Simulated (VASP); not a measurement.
# Sn in VASP: single point with PBE

Aim: the single point of Sn with PBE.

All numbers are computed with VASP 6.6.1; they aren't measurements. Logs are shortened: lines on timing, memory, paths and dates and some standing lists are left out, and cuts for length are marked.

### Step 1. The cell of the first run

The cell holds a sublattice, 1 atom: a = 3.996 Å, b = 3.996 Å, c = 7.160 Å, α = 90.00°, β = 90.00°, γ = 90.00°.

### Step 2. Single point, PBE

File INCAR:

```
PREC     = Accurate       # precision mode
ENCUT    = 400            # plane-wave cutoff, eV
EDIFF    = 1E-6           # SCF threshold, eV
ISMEAR   = 0              # smearing method
SIGMA    = 0.1            # smearing width, eV
LREAL    = False          # projectors in reciprocal space
LASPH    = True           # aspherical terms in the spheres
NELM     = 120            # most SCF steps
ALGO     = Normal         # electronic algorithm
ISIF     = 2              # what is computed and relaxed
LWAVE    = False          # write WAVECAR
LCHARG   = False          # write CHGCAR
GGA      = PE             # functional
NBANDS   = 13             # bands
GGA_COMPAT= False
```

File KPOINTS:

```
regular mesh
0
Gamma
  8 8 6
```

File POSCAR:

```
Sn
1.0
    3.9959540000      0.0000000000      0.0000000000
    0.0000000000      3.9959540000      0.0000000000
    0.0000000000      0.0000000000      7.1602190000
Sn
1
Direct
    0.0000000000      0.0000000000      0.0000000000
```

Potentials or basis: VASP PAW PBE potentials, release 64 (Sn_d).

The run is started by

```console
$ cat potpaw_PBE.64/Sn_d/POTCAR > POTCAR
$ mpirun -np 1 vasp_std > vasp.out
```

OUTCAR:

```text
PREC = Accurate
   ENCUT = 400
   EDIFF = 1E-6
   ISMEAR = 0
   LREAL = False
   LASPH = True
   NELM = 120
   ISIF = 2
   GGA = PE

 ion  position               nearest neighbor table
   1  0.000  0.000  0.000-

  LATTYP: Found a simple tetragonal cell.
 ALAT       =     3.9959540000
 C/A-ratio  =     1.7918672237

  Lattice vectors:

 A1 = (   3.9959540000,   0.0000000000,   0.0000000000)
 A2 = (   0.0000000000,   3.9959540000,   0.0000000000)
 A3 = (   0.0000000000,   0.0000000000,   7.1602190000)

Analysis of symmetry for initial positions (statically):
=====================================================================
 Subroutine PRICEL returns:
 Original cell was already a primitive cell.

 Routine SETGRP: Setting up the symmetry group for a
 simple tetragonal supercell.

 Subroutine GETGRP returns: Found 16 space group operations
 (whereof 16 operations were pure point group operations)
 out of a pool of 16 trial point group operations.

The static configuration has the point symmetry D_4h.

Analysis of symmetry for dynamics (positions and initial velocities):
=====================================================================
 Subroutine PRICEL returns:
 Original cell was already a primitive cell.

 Routine SETGRP: Setting up the symmetry group for a
 simple tetragonal supercell.

 Subroutine GETGRP returns: Found 16 space group operations
 (whereof 16 operations were pure point group operations)
 out of a pool of 16 trial point group operations.

The dynamic configuration has the point symmetry D_4h.

 Subroutine INISYM returns: Found 16 space group operations
 (whereof 16 operations are pure point group operations),
 and found     1 'primitive' translations

----------------------------------------------------------------------------------------

                                     Primitive cell

  volume of cell :     114.3319

  direct lattice vectors                    reciprocal lattice vectors
     3.995954000  0.000000000  0.000000000     0.250253131  0.000000000  0.000000000
     0.000000000  3.995954000  0.000000000     0.000000000  0.250253131  0.000000000
     0.000000000  0.000000000  7.160219000     0.000000000  0.000000000  0.139660533

  length of vectors
     3.995954000  3.995954000  7.160219000     0.250253131  0.250253131  0.139660533

  position of ions in fractional coordinates (direct lattice)
     0.000000000  0.000000000  0.000000000

  ion indices of the primitive-cell ions
   primitive index   ion index
                 1           1

----------------------------------------------------------------------------------------

 KPOINTS: regular mesh

Automatic generation of k-mesh.
 Grid dimensions read from file:
 generate k-points for:    8    8    6

 Generating k-lattice:

  Cartesian coordinates                     Fractional coordinates (reciprocal lattice)
     0.031281641  0.000000000  0.000000000     0.125000000  0.000000000  0.000000000
     0.000000000  0.031281641  0.000000000     0.000000000  0.125000000  0.000000000
     0.000000000  0.000000000  0.023276755     0.000000000  0.000000000  0.166666667

  Length of vectors
     0.031281641  0.031281641  0.023276755

  Shift w.r.t. Gamma in fractional coordinates (k-lattice)
     0.000000000  0.000000000  0.000000000

 Subroutine IBZKPT returns following result:
 ===========================================

 Found     60 irreducible k-points:

 Following reciprocal coordinates:
            Coordinates               Weight
  0.000000  0.000000  0.000000      1.000000
  0.125000  0.000000  0.000000      4.000000
  0.250000  0.000000  0.000000      4.000000
  0.375000  0.000000  0.000000      4.000000
  0.500000  0.000000  0.000000      2.000000
  0.125000  0.125000  0.000000      4.000000
[... 16 lines left out ...]
  0.375000  0.125000  0.166667     16.000000
  0.500000  0.125000  0.166667      8.000000
 [... further k-points ...]
   k-points           NKPTS =     60   k-points in BZ     NKDIM =     60   number of bands    NBANDS=     13
   number of dos      NEDOS =    301   number of ions     NIONS =      1
   total plane-waves  NPLWV =  37632
   dimension x,y,z NGX =    28 NGY =   28 NGZ =   48
   dimension x,y,z NGXF=    56 NGYF=   56 NGZF=   96
   ions per type =               1
   NGX,Y,Z   is equivalent  to a cutoff of  11.65, 11.65, 11.14 a.u.
   NGXF,Y,Z  is equivalent  to a cutoff of  23.30, 23.30, 22.29 a.u.
 SYSTEM =  unknown system
   PREC   = accura    normal or accurate (medium, high low for compatibility)
   ISTART =      0    job   : 0-new  1-cont  2-samecut
   ICHARG =      2    charge: 1-file 2-atom 10-const
   ISPIN  =      1    spin polarized calculation?
   LNONCOLLINEAR =      F non collinear calculations
   LSORBIT =      F    spin-orbit coupling
   LASPH  =      T    aspherical Exc in radial PAW
   ENCUT  =  400.0 eV  29.40 Ry    5.42 a.u.   6.52  6.52 11.68*2*pi/ulx,y,z
   NELM   =    120;   NELMIN=  2; NELMDL= -5     # of ELM steps
   EDIFF  = 0.1E-05   stopping-criterion for ELM
   LREAL  =      F    real-space projection
   EDIFFG = 0.1E-04   stopping-criterion for IOM
   NSW    =      0    number of steps for IOM
   IBRION =     -1    ionic relax: 0-MD 1-quasi-New 2-CG
   NFREE  =      0    steps in history (QN), initial steepest desc. (CG)
   ISIF   =      2    stress and relaxation
   ISYM   =      2    0-nonsym 1-usesym 2-fastsym
   POTIM  = 0.5000    time-step for ionic-motion
   TEBEG  =    0.0;   TEEND  =   0.0 temperature during run
   PSTRESS=    0.0 pullay stress
   NELECT =      14.0000    total number of electrons
   NUPDOWN=      -1.0000    fix difference up-down
   EMIN   =  10.00;   EMAX   =-10.00  energy-range for DOS
   EFERMI =   0.00;   METHOD = LEGACY
   ISMEAR =     0;   SIGMA  =   0.10  broadening in eV -4-tet -1-fermi 0-gaus
   EFERMI_NEDOS =   21; number of points for ismear=-14 and -15
   IALGO  =     38    algorithm
   IMIX   =      4    mixing-type and parameters
     AMIX     =   0.40;   BMIX     =  1.00
     AMIX_MAG =   1.60;   BMIX_MAG =  1.00
  volume/ion in A,a.u.               =     114.33       771.55
  Fermi-wavevector in a.u.,A,eV,Ry     =   0.812946  1.536245  8.991837  0.660881
  Thomas-Fermi vector in A             =   1.922582
   LORBIT       =      0    0 simple, 1 ext, 2 COOP (PROOUT), +10 PAW based schemes
   GGA     = PE    functional components
   LHFCALC =     F    Hartree Fock is set to
   AEXX    =    0.0000 exact exchange contribution
   IVDW    =     0    specifies the selected vdW correction
   LEPSILON=     F    determine dielectric tensor
   LRPA    =     F    only Hartree local field effects (RPA)
 non-spin polarized calculation
 Gauss-broadening in eV      SIGMA  =   0.10
  energy-cutoff  :      400.00
  volume of cell :      114.33
 maximum number of plane-waves:      2111
 NGX is ok and might be reduce to    28
   NGX = 13   NGY = 13   NGZ = 23

 number of electron      14.0000013 magnetization

 Free energy of the ion-electron system (eV)
  ---------------------------------------------------
  ext. energy  EPLUGINS =         0.00000000
  ---------------------------------------------------
  free energy    TOTEN  =        -2.01795865 eV

  energy without entropy =       -2.00942631  energy(sigma->0) =       -2.01369248

 E-fermi :  -1.0773     XC(G=0):  -4.6307

 val. band max:       -1.0871530607   @ k =   0.2500   0.0000   0.0000
 cond. band min:      -1.0366576440   @ k =   0.2500   0.1250   0.1667
 fundamental gap:      0.0504954167
 Fermi energy:        -1.0772898180

 k-point     1 :       0.0000    0.0000    0.0000
  band No.  band energies     occupation
      1     -22.9784      2.00000
      2     -22.9369      2.00000
      3     -22.9369      2.00000
      4     -22.8578      2.00000
      5     -22.8365      2.00000
      6      -8.3107      2.00000
      7      -1.4855      2.00000
      8       1.5867      0.00000
      9       1.5867      0.00000
     10       1.8756      0.00000
     11       5.0747      0.00000
     12       5.6338      0.00000
     13       7.0786      0.00000

 k-point     2 :       0.1250    0.0000    0.0000
  band No.  band energies     occupation
      1     -22.9775      2.00000
      2     -22.9378      2.00000
      3     -22.9368      2.00000
      4     -22.8551      2.00000
      5     -22.8373      2.00000
      6      -8.2160      2.00000
      7      -1.3787      1.99998
      8       0.5815      0.00000
      9       1.6719      0.00000
     10       2.0781      0.00000
     11       5.4204      0.00000
     12       6.5729      0.00000
     13       6.6159      0.00000

 k-point     3 :       0.2500    0.0000    0.0000
  band No.  band energies     occupation
      1     -22.9754      2.00000
      2     -22.9401      2.00000
      3     -22.9367      2.00000
      4     -22.8486      2.00000
      5     -22.8394      2.00000
      6      -7.9599      2.00000
      7      -1.0872      1.11093
      8      -0.9097      0.01777
      9       1.8948      0.00000
     10       2.5178      0.00000
     11       5.2956      0.00000
     12       5.8256      0.00000
     13       7.1102      0.00000

 k-point     4 :       0.3750    0.0000    0.0000
  band No.  band energies     occupation
      1     -22.9736      2.00000
      2     -22.9424      2.00000
      3     -22.9365      2.00000
      4     -22.8420      2.00000
      5     -22.8415      2.00000
      6      -7.6491      2.00000
      7      -2.0501      2.00000
      8      -0.7242      0.00000
      9       2.1491      0.00000
     10       3.2284      0.00000
     11       4.1861      0.00000
     12       5.6169      0.00000
     13       6.3989      0.00000

 k-point     5 :       0.5000    0.0000    0.0000
  band No.  band energies     occupation
      1     -22.9728      2.00000
      2     -22.9434      2.00000
      3     -22.9364      2.00000
      4     -22.8424      2.00000
      5     -22.8391      2.00000
      6      -7.4963      2.00000
      7      -2.4885      2.00000
      8      -0.5396      0.00000
      9       2.2665      0.00000
     10       3.7411      0.00000
     11       3.9852      0.00000
     12       4.5809      0.00000
     13       6.8094      0.00000
[... 257 lines left out ...]
 k-point    22 :       0.2500    0.1250    0.1667
  band No.  band energies     occupation
      1     -22.9744      2.00000
      2     -22.9400      2.00000
      3     -22.9376      2.00000
      4     -22.8461      2.00000
      5     -22.8404      2.00000
      6      -7.8648      2.00000
      7      -1.0367      0.56554
      8      -0.8036      0.00011
      9       0.9489      0.00000
     10       2.9132      0.00000
     11       5.2503      0.00000
     12       6.7315      0.00000
     13       7.2705      0.00000

 k-point    23 :       0.3750    0.1250    0.1667
  band No.  band energies     occupation
      1     -22.9725      2.00000
      2     -22.9423      2.00000
      3     -22.9374      2.00000
      4     -22.8425      2.00000
      5     -22.8395      2.00000
      6      -7.5551      2.00000
      7      -1.9428      2.00000
      8      -0.6658      0.00000
      9       1.2517      0.00000
     10       3.4770      0.00000
     11       4.2813      0.00000
     12       6.0070      0.00000
     13       6.8925      0.00000

 k-point    24 :       0.5000    0.1250    0.1667
  band No.  band energies     occupation
      1     -22.9718      2.00000
      2     -22.9433      2.00000
      3     -22.9374      2.00000
      4     -22.8434      2.00000
      5     -22.8367      2.00000
      6      -7.4030      2.00000
      7      -2.3803      2.00000
      8      -0.4767      0.00000
      9       1.3983      0.00000
     10       3.5383      0.00000
     11       4.3790      0.00000
     12       5.1860      0.00000
     13       6.5980      0.00000

 [... further k-points ...]
[... 5 lines left out ...]
  --------------------------------------------------------------------------------------
  -------------------------------------------------------------------------------------
  Total       -2.8338611     -2.8338611     -0.0654699      0.0000000     -0.0000000     -0.0000000
  in kB      -39.7120106    -39.7120106     -0.9174551      0.0000000     -0.0000000     -0.0000000
  external PRESSURE =     -26.7804921 kB  Pullay stress =       0.0000000 kB

 VOLUME and BASIS-vectors are now :
 -----------------------------------------------------------------------------
  energy-cutoff  :      400.00
  volume of cell :      114.33
      direct lattice vectors                 reciprocal lattice vectors
     3.995954000  0.000000000  0.000000000     0.250253131  0.000000000  0.000000000
     0.000000000  3.995954000  0.000000000     0.000000000  0.250253131  0.000000000
     0.000000000  0.000000000  7.160219000     0.000000000  0.000000000  0.139660533

 POSITION                                       TOTAL-FORCE (eV/Angst)
 -----------------------------------------------------------------------------------
      0.00000      0.00000      0.00000         0.000000      0.000000      0.000000
 -----------------------------------------------------------------------------------
    total drift:                               -0.000000     -0.000000     -0.000000

  FREE ENERGIE OF THE ION-ELECTRON SYSTEM (eV)
  ---------------------------------------------------
  free  energy   TOTEN  =        -2.0179586531 eV

  energy  without entropy=       -2.0094263053  energy(sigma->0) =       -2.01369248
```

It took 48 s on 1 thread of AMD EPYC 7R43 (Zen 3), shared host; peak memory 0.17 GiB.

What came out:

```yaml
Free_energy: -2.0180 eV
Pressure: -2.7 GPa
Band_gap_on_the_k_mesh: zero (bands 7 and 8 overlap by 0.88 eV)
```

Levels at points of the mesh, in eV from the Fermi level:
| k point | band 3 | band 4 | band 5 | band 6 | band 7 | band 8 | band 9 | band 10 | band 11 | band 12 |
| --- | --- | --- | --- | --- | --- | --- | --- | --- | --- | --- |
| (0.00, 0.00, 0.00) | -21.86 | -21.78 | -21.76 | -7.23 | -0.41 | 2.66 | 2.66 | 2.95 | 6.15 | 6.71 |
| (0.50, 0.00, 0.00) | -21.86 | -21.77 | -21.76 | -6.42 | -1.41 | 0.54 | 3.34 | 4.82 | 5.06 | 5.66 |
| (0.50, 0.50, 0.00) | -21.87 | -21.77 | -21.74 | -5.63 | -0.50 | -0.50 | 1.36 | 4.05 | 6.45 | 6.45 |
| (0.00, 0.00, 0.50) | -21.86 | -21.78 | -21.76 | -7.23 | -0.63 | 2.67 | 2.67 | 4.64 | 5.15 | 6.52 |
| (0.50, 0.00, 0.50) | -21.86 | -21.77 | -21.76 | -6.42 | -1.39 | 0.40 | 3.35 | 3.99 | 6.65 | 7.28 |
| (0.50, 0.50, 0.50) | -21.87 | -21.77 | -21.74 | -5.63 | -0.49 | -0.49 | 1.28 | 4.14 | 5.80 | 5.80 |

Caveat: spin-orbit coupling is left out, which moves the levels of the heavy elements.
